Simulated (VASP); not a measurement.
# Hf3H4 (P-62m) in VASP: single point with PBE

Aim: the single point of Hf3H4 with PBE.

Everything below comes from runs of VASP 6.6.1. Logs are shortened: lines on timing, memory, paths and dates and some standing lists are left out, and cuts for length are marked.

**1. The cell of the first run**

The structure is hexagonal, space group P-62m (No. 189). Conventional cell: a = 5.364 Å, b = 5.364 Å, c = 3.927 Å, α = 90.00°, β = 90.00°, γ = 120.00°. Within 2.7 Å of Hf (site symmetry m2m) lie 4 H at 2.04 Å. Within 2.5 Å of H (site symmetry 3) lie 2 H at 1.89 to 2.04 Å and 3 Hf at 2.04 Å.

The cell was generated, and may not be a known phase.

**2. Single point, PBE**

INCAR reads:

```
PREC = Accurate ; ENCUT = 500
EDIFF = 1E-6 ; ISMEAR = 0
SIGMA = 0.2 ; LREAL = False
LASPH = True ; NELM = 120
ALGO = Normal ; ISIF = 2
LWAVE = False ; LCHARG = False
GGA = PE ; NBANDS = 26
GGA_COMPAT = False
```

KPOINTS reads:

```
Automatic mesh
0
Gamma
  4 4 4
```

POSCAR reads:

```
Hf3H4
1.0
    5.3637840677     -0.0000000030      0.0000000000
   -2.6818920313      4.6451732645      0.0000000000
    0.0000000000      0.0000000000      3.9268905891
Hf H
3 4
Direct
    0.3404935778      0.0000000000      0.5000000000
    0.0000000000      0.3404935778      0.5000000000
    0.6595064222      0.6595064222      0.5000000000
    0.3333333333      0.6666666667      0.7595104705
    0.3333333333      0.6666666667      0.2404895295
    0.6666666667      0.3333333333      0.2404895295
    0.6666666667      0.3333333333      0.7595104705
```

Potentials or basis: VASP PAW PBE potentials, release 64 (Hf_pv, H).

On the command line:

```
$ cat potpaw_PBE.64/Hf_pv/POTCAR potpaw_PBE.64/H/POTCAR > POTCAR
$ mpirun -np 1 vasp_std > vasp.out
```

OUTCAR:

```text
PREC = Accurate
   ENCUT = 500
   EDIFF = 1E-6
   ISMEAR = 0
   LREAL = False
   LASPH = True
   NELM = 120
   ISIF = 2
   GGA = PE

 ion  position               nearest neighbor table
   1  0.340  0.000  0.500-   4 2.04   5 2.04   6 2.04   7 2.04   2 3.06   3 3.06   2 3.06   3 3.06
                             3 3.16   2 3.16
   2  0.000  0.340  0.500-   6 2.04   7 2.04   4 2.04   5 2.04   1 3.06   1 3.06   3 3.06   3 3.06
                             3 3.16   1 3.16
   3  0.660  0.660  0.500-   6 2.04   7 2.04   4 2.04   5 2.04   1 3.06   2 3.06   1 3.06   2 3.06
                             2 3.16   1 3.16
   4  0.333  0.667  0.760-   1 2.04   2 2.04   3 2.04
   5  0.333  0.667  0.240-   1 2.04   2 2.04   3 2.04
   6  0.667  0.333  0.240-   2 2.04   1 2.04   3 2.04
   7  0.667  0.333  0.760-   2 2.04   1 2.04   3 2.04

  LATTYP: Found a hexagonal cell.
 ALAT       =     5.3637840677
 C/A-ratio  =     0.7321119828

  Lattice vectors:

 A1 = (   5.3637840677,  -0.0000000030,   0.0000000000)
 A2 = (  -2.6818920313,   4.6451732645,   0.0000000000)
 A3 = (   0.0000000000,   0.0000000000,   3.9268905891)

Analysis of symmetry for initial positions (statically):
=====================================================================
 Subroutine PRICEL returns:
 Original cell was already a primitive cell.

 Routine SETGRP: Setting up the symmetry group for a
 hexagonal supercell.

 Subroutine GETGRP returns: Found 12 space group operations
 (whereof 12 operations were pure point group operations)
 out of a pool of 24 trial point group operations.

The static configuration has the point symmetry D_3h.

Analysis of symmetry for dynamics (positions and initial velocities):
=====================================================================
 Subroutine PRICEL returns:
 Original cell was already a primitive cell.

 Routine SETGRP: Setting up the symmetry group for a
 hexagonal supercell.

 Subroutine GETGRP returns: Found 12 space group operations
 (whereof 12 operations were pure point group operations)
 out of a pool of 24 trial point group operations.

The dynamic configuration has the point symmetry D_3h.

 Subroutine INISYM returns: Found 12 space group operations
 (whereof 12 operations are pure point group operations),
 and found     1 'primitive' translations

----------------------------------------------------------------------------------------

                                     Primitive cell

  volume of cell :      97.8413

  direct lattice vectors                    reciprocal lattice vectors
     5.363784068 -0.000000003  0.000000000     0.186435544  0.107638611  0.000000000
    -2.681892031  4.645173265  0.000000000     0.000000000  0.215277223  0.000000000
     0.000000000  0.000000000  3.926890589     0.000000000  0.000000000  0.254654408

  length of vectors
     5.363784068  5.363784068  3.926890589     0.215277223  0.215277223  0.254654408

  position of ions in fractional coordinates (direct lattice)
     0.340493578  0.000000000  0.500000000
     1.000000000  0.340493578  0.500000000
     0.659506422  0.659506422  0.500000000
     0.333333333  0.666666667  0.759510470
     0.333333333  0.666666667  0.240489530
     0.666666667  0.333333333  0.240489530
     0.666666667  0.333333333  0.759510470

  ion indices of the primitive-cell ions
   primitive index   ion index
                 1           1
                 2           2
                 3           3
                 4           4
                 5           5
                 6           6
                 7           7

----------------------------------------------------------------------------------------

 KPOINTS: Automatic mesh

Automatic generation of k-mesh.
 Grid dimensions read from file:
 generate k-points for:    4    4    4

 Generating k-lattice:

  Cartesian coordinates                     Fractional coordinates (reciprocal lattice)
     0.046608886  0.026909653  0.000000000     0.250000000 -0.000000000  0.000000000
     0.000000000  0.053819306  0.000000000     0.000000000  0.250000000  0.000000000
     0.000000000  0.000000000  0.063663602     0.000000000  0.000000000  0.250000000

  Length of vectors
     0.053819306  0.053819306  0.063663602

  Shift w.r.t. Gamma in fractional coordinates (k-lattice)
     0.000000000  0.000000000  0.000000000

 Subroutine IBZKPT returns following result:
 ===========================================

 Found     12 irreducible k-points:

 Following reciprocal coordinates:
            Coordinates               Weight
  0.000000  0.000000  0.000000      1.000000
  0.250000  0.000000  0.000000      6.000000
  0.500000  0.000000  0.000000      3.000000
  0.250000  0.250000  0.000000      6.000000
  0.000000  0.000000  0.250000      2.000000
  0.250000  0.000000  0.250000     12.000000
  0.500000  0.000000  0.250000      6.000000
  0.250000  0.250000  0.250000     12.000000
  0.000000  0.000000  0.500000      1.000000
  0.250000  0.000000  0.500000      6.000000
  0.500000  0.000000  0.500000      3.000000
  0.250000  0.250000  0.500000      6.000000
   k-points           NKPTS =     12   k-points in BZ     NKDIM =     12   number of bands    NBANDS=     26
   number of dos      NEDOS =    301   number of ions     NIONS =      7
   total plane-waves  NPLWV =  48000
   dimension x,y,z NGX =    40 NGY =   40 NGZ =   30
   dimension x,y,z NGXF=    80 NGYF=   80 NGZF=   60
   ions per type =               3   4
   NGX,Y,Z   is equivalent  to a cutoff of  12.40, 12.40, 12.70 a.u.
   NGXF,Y,Z  is equivalent  to a cutoff of  24.80, 24.80, 25.40 a.u.
 SYSTEM =  unknown system
   PREC   = accura    normal or accurate (medium, high low for compatibility)
   ISTART =      0    job   : 0-new  1-cont  2-samecut
   ICHARG =      2    charge: 1-file 2-atom 10-const
   ISPIN  =      1    spin polarized calculation?
   LNONCOLLINEAR =      F non collinear calculations
   LSORBIT =      F    spin-orbit coupling
   LASPH  =      T    aspherical Exc in radial PAW
   ENCUT  =  500.0 eV  36.75 Ry    6.06 a.u.   9.78  9.78  7.16*2*pi/ulx,y,z
   NELM   =    120;   NELMIN=  2; NELMDL= -5     # of ELM steps
   EDIFF  = 0.1E-05   stopping-criterion for ELM
   LREAL  =      F    real-space projection
   EDIFFG = 0.1E-04   stopping-criterion for IOM
   NSW    =      0    number of steps for IOM
   IBRION =     -1    ionic relax: 0-MD 1-quasi-New 2-CG
   NFREE  =      0    steps in history (QN), initial steepest desc. (CG)
   ISIF   =      2    stress and relaxation
   ISYM   =      2    0-nonsym 1-usesym 2-fastsym
   POTIM  = 0.5000    time-step for ionic-motion
   TEBEG  =    0.0;   TEEND  =   0.0 temperature during run
   PSTRESS=    0.0 pullay stress
   NELECT =      34.0000    total number of electrons
   NUPDOWN=      -1.0000    fix difference up-down
   EMIN   =  10.00;   EMAX   =-10.00  energy-range for DOS
   EFERMI =   0.00;   METHOD = LEGACY
   ISMEAR =     0;   SIGMA  =   0.20  broadening in eV -4-tet -1-fermi 0-gaus
   EFERMI_NEDOS =   21; number of points for ismear=-14 and -15
   IALGO  =     38    algorithm
   IMIX   =      4    mixing-type and parameters
     AMIX     =   0.40;   BMIX     =  1.00
     AMIX_MAG =   1.60;   BMIX_MAG =  1.00
  volume/ion in A,a.u.               =      13.98        94.32
  Fermi-wavevector in a.u.,A,eV,Ry     =   1.150961  2.175000 18.023779  1.324710
  Thomas-Fermi vector in A             =   2.287621
   LORBIT       =      0    0 simple, 1 ext, 2 COOP (PROOUT), +10 PAW based schemes
   GGA     = PE    functional components
   LHFCALC =     F    Hartree Fock is set to
   AEXX    =    0.0000 exact exchange contribution
   IVDW    =     0    specifies the selected vdW correction
   LEPSILON=     F    determine dielectric tensor
   LRPA    =     F    only Hartree local field effects (RPA)
 non-spin polarized calculation
 Gauss-broadening in eV      SIGMA  =   0.20
  energy-cutoff  :      500.00
  volume of cell :       97.84
 maximum number of plane-waves:      2508
 NGX is ok and might be reduce to    40

 number of electron      34.0000000 magnetization

 Free energy of the ion-electron system (eV)
  ---------------------------------------------------
  ext. energy  EPLUGINS =         0.00000000
  ---------------------------------------------------
  free energy    TOTEN  =       -42.05588598 eV

  energy without entropy =      -41.99729126  energy(sigma->0) =      -42.02658862

 E-fermi :   3.0014     XC(G=0):  -9.9966

 val. band max:        2.9892159570   @ k =   0.2500   0.2500   0.0000
 cond. band min:       3.0542099067   @ k =   0.5000   0.0000   0.0000
 fundamental gap:      0.0649939497
 Fermi energy:         3.0013659516

 k-point     1 :       0.0000    0.0000    0.0000
  band No.  band energies     occupation
      1     -28.2167      2.00000
      2     -28.1188      2.00000
      3     -28.0811      2.00000
      4     -28.0811      2.00000
      5     -27.9724      2.00000
      6     -27.9724      2.00000
[... 18 lines left out ...]
     25       7.4096      0.00000
     26       7.4097      0.00000

 k-point     2 :       0.2500    0.0000    0.0000
  band No.  band energies     occupation
      1     -28.1980      2.00000
      2     -28.1945      2.00000
      3     -28.0965      2.00000
      4     -28.0883      2.00000
      5     -28.0662      2.00000
      6     -27.8030      2.00000
[... 18 lines left out ...]
     25       7.1356      0.00000
     26       7.6908      0.00000

 k-point     3 :       0.5000    0.0000    0.0000
  band No.  band energies     occupation
      1     -28.2412      2.00000
      2     -28.1521      2.00000
      3     -28.1328      2.00000
      4     -28.0947      2.00000
      5     -27.9612      2.00000
      6     -27.8540      2.00000
[... 18 lines left out ...]
     25       6.4872      0.00000
     26       7.1272      0.00000

 k-point     4 :       0.2500    0.2500    0.0000
  band No.  band energies     occupation
      1     -28.1633      2.00000
      2     -28.1593      2.00000
      3     -28.1167      2.00000
      4     -28.1037      2.00000
      5     -28.0815      2.00000
      6     -27.8393      2.00000
[... 18 lines left out ...]
     25       6.8482      0.00000
     26       7.9010      0.00000

 k-point     5 :       0.0000    0.0000    0.2500
  band No.  band energies     occupation
      1     -28.2405      2.00000
      2     -28.1155      2.00000
      3     -28.0995      2.00000
      4     -28.0995      2.00000
      5     -27.9703      2.00000
      6     -27.9703      2.00000
[... 18 lines left out ...]
     25       7.1608      0.00000
     26       7.1608      0.00000

 k-point     6 :       0.2500    0.0000    0.2500
  band No.  band energies     occupation
      1     -28.2175      2.00000
      2     -28.1947      2.00000
      3     -28.1155      2.00000
      4     -28.1070      2.00000
      5     -28.0635      2.00000
      6     -27.8011      2.00000
[... 18 lines left out ...]
     25       6.8302      0.00000
     26       7.8459      0.00000

 k-point     7 :       0.5000    0.0000    0.2500
  band No.  band energies     occupation
      1     -28.2378      2.00000
      2     -28.1734      2.00000
      3     -28.1533      2.00000
      4     -28.1137      2.00000
      5     -27.9585      2.00000
      6     -27.8519      2.00000
[... 18 lines left out ...]
     25       6.6494      0.00000
     26       7.2871      0.00000

 k-point     8 :       0.2500    0.2500    0.2500
  band No.  band energies     occupation
      1     -28.1809      2.00000
      2     -28.1601      2.00000
      3     -28.1364      2.00000
      4     -28.1230      2.00000
      5     -28.0786      2.00000
      6     -27.8371      2.00000
[... 18 lines left out ...]
     25       6.5395      0.00000
     26       7.9759      0.00000

 k-point     9 :       0.0000    0.0000    0.5000
  band No.  band energies     occupation
      1     -28.2642      2.00000
      2     -28.1179      2.00000
      3     -28.1179      2.00000
      4     -28.1122      2.00000
      5     -27.9681      2.00000
      6     -27.9681      2.00000
[... 18 lines left out ...]
     25       6.9320      0.00000
     26       6.9320      0.00000

 k-point    10 :       0.2500    0.0000    0.5000
  band No.  band energies     occupation
      1     -28.2403      2.00000
      2     -28.1913      2.00000
      3     -28.1345      2.00000
      4     -28.1256      2.00000
      5     -28.0608      2.00000
      6     -27.7992      2.00000
[... 18 lines left out ...]
     25       6.6674      0.00000
     26       6.7343      0.00000

 k-point    11 :       0.5000    0.0000    0.5000
  band No.  band energies     occupation
      1     -28.2345      2.00000
      2     -28.1945      2.00000
      3     -28.1737      2.00000
      4     -28.1326      2.00000
      5     -27.9558      2.00000
      6     -27.8497      2.00000
[... 18 lines left out ...]
     25       6.5877      0.00000
     26       6.7175      0.00000

 k-point    12 :       0.2500    0.2500    0.5000
  band No.  band energies     occupation
      1     -28.2023      2.00000
      2     -28.1567      2.00000
      3     -28.1562      2.00000
      4     -28.1422      2.00000
      5     -28.0759      2.00000
      6     -27.8349      2.00000
[... 18 lines left out ...]
     25       6.3788      0.00000
     26       6.5023      0.00000

------------------------ aborting loop because EDIFF is reached ----------------------------------------

  FORCE on cell =-STRESS in cart. coord.  units (eV):
  Direction    XX          YY          ZZ          XY          YZ          ZX
  --------------------------------------------------------------------------------------
  -------------------------------------------------------------------------------------
  Total       -0.7597785     -0.7597785     -0.3520467      0.0000000      0.0000000      0.0000000
  in kB      -12.4415814    -12.4415814     -5.7648615      0.0000000      0.0000000      0.0000000
  external PRESSURE =     -10.2160081 kB  Pullay stress =       0.0000000 kB

 VOLUME and BASIS-vectors are now :
 -----------------------------------------------------------------------------
  energy-cutoff  :      500.00
  volume of cell :       97.84
      direct lattice vectors                 reciprocal lattice vectors
     5.363784068 -0.000000003  0.000000000     0.186435544  0.107638611  0.000000000
    -2.681892031  4.645173265  0.000000000     0.000000000  0.215277223  0.000000000
     0.000000000  0.000000000  3.926890589     0.000000000  0.000000000  0.254654408

 POSITION                                       TOTAL-FORCE (eV/Angst)
 -----------------------------------------------------------------------------------
      1.82633     -0.00000      1.96345         0.034499     -0.000000     -0.000000
     -0.91317      1.58165      1.96345        -0.017249      0.029877     -0.000000
      1.76873      3.06352      1.96345        -0.017249     -0.029877     -0.000000
      0.00000      3.09678      2.98251         0.000000     -0.000000     -0.077821
      0.00000      3.09678      0.94438         0.000000     -0.000000      0.077821
      2.68189      1.54839      0.94438         0.000000     -0.000000      0.077821
      2.68189      1.54839      2.98251         0.000000     -0.000000     -0.077821
 -----------------------------------------------------------------------------------
    total drift:                                0.000000      0.000000     -0.000000

  FREE ENERGIE OF THE ION-ELECTRON SYSTEM (eV)
  ---------------------------------------------------
  free  energy   TOTEN  =       -42.0558859800 eV

  energy  without entropy=      -41.9972912614  energy(sigma->0) =      -42.02658862
```

It took 22 s on 1 thread of Intel Xeon 8481C, shared host; peak memory 0.21 GiB.

Results:

| Item | Value |
| --- | --- |
| Free energy | -42.0559 eV |
| Pressure | -1.0 GPa |
| Largest force | 0.078 eV/Å |
| Band gap on the k mesh | zero (bands 17 and 18 overlap by 0.28 eV) |

Forces on the atoms (eV/Å):
```
Hf   0.034  0.000  0.000
Hf  -0.017  0.030  0.000
Hf  -0.017 -0.030  0.000
H    0.000  0.000 -0.078
H    0.000  0.000  0.078
H    0.000  0.000  0.078
H    0.000  0.000 -0.078
```

Levels at points of the mesh, in eV from the Fermi level:
```tsv
k point	band 15	band 16	band 17	band 18	band 19	band 20
(0.00, 0.00, 0.00)	-1.62	-0.35	-0.35	0.09	0.09	0.98
(0.50, 0.00, 0.00)	-1.21	-1.19	-0.24	-0.12	0.05	0.10
(0.00, 0.00, 0.50)	-0.63	-0.63	-0.51	0.40	0.40	1.42
(0.50, 0.00, 0.50)	-1.55	-0.59	-0.37	1.36	1.92	1.98
```

Caveat: the k points lie up to 0.40 Å⁻¹ apart; spin-orbit coupling is left out, which moves the levels of the heavy elements.

The gap in the log of VASP goes by the Fermi energy; the results here count the filled bands.